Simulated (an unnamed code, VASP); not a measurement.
**Ge in VASP and in the unnamed code**

```xyz
4
Lattice="3.9976 0.0000 0.0000 -1.9988 3.4620 0.0000 0.0000 0.0000 6.4674" Properties=species:S:1:pos:R:3 pbc="T T T"
Ge    1.9988    1.1540    0.4068
Ge    0.0000    2.3080    3.6405
Ge    1.9988    1.1540    2.8269
Ge    0.0000    2.3080    6.0606
```

Change from the starting cell: zz strain of -2 %.

Alike in both runs: task single point; functional PBEsol; k mesh 11 × 11 × 6; occupations fermi-dirac, width 0.05 eV; no spin polarisation.

```csv
,VASP,unnamed code
version,VASP 6.6.1,unnamed code
potentials or method,"VASP PAW PBE potentials, release 64 (Ge_d), cutoff 520 eV","all-electron LAPW, scalar-relativistic"
```

The unnamed code gave:

| Quantity | Value |
| --- | --- |
| pressure (GPa) | 1.4 |
| traceless stress, the component that is largest in VASP (GPa) | 2.51 |
| rms of the force components (eV/Å) | 0.122 |

**Question.** Which values does VASP return?

**Answer.** Pressure (GPa): 1.3; traceless stress, the component that is largest in VASP (GPa): 2.51; rms of the force components (eV/Å): 0.122.

VASP's potentials were made for PBE, not for PBEsol. Atom by atom the forces differ by 0.000 eV/Å (rms over components). The unnamed code ran all-electron here, and VASP with PAW potentials.

Cost of the runs:

|  | VASP | unnamed code |
| --- | --- | --- |
| wall time | not given | 74 s |
| run on | 1 core | 1 thread |
| processor | Intel Xeon Platinum 8488C (Sapphire Rapids) | Intel Xeon Platinum 8375C (Ice Lake) |
| launch command | `mpirun -np 1 vasp_std > vasp.out` | `dft run input.yaml --threads 1 --pin off --max-ram 6144MiB --backend cpu --events-out ev --progress --plain --runs-dir out` |

Each time is that of a single run on a shared host, so it is rough. A run may also have computed things that aren't shown. The unnamed code was a development build. These times show the scale of the cost.
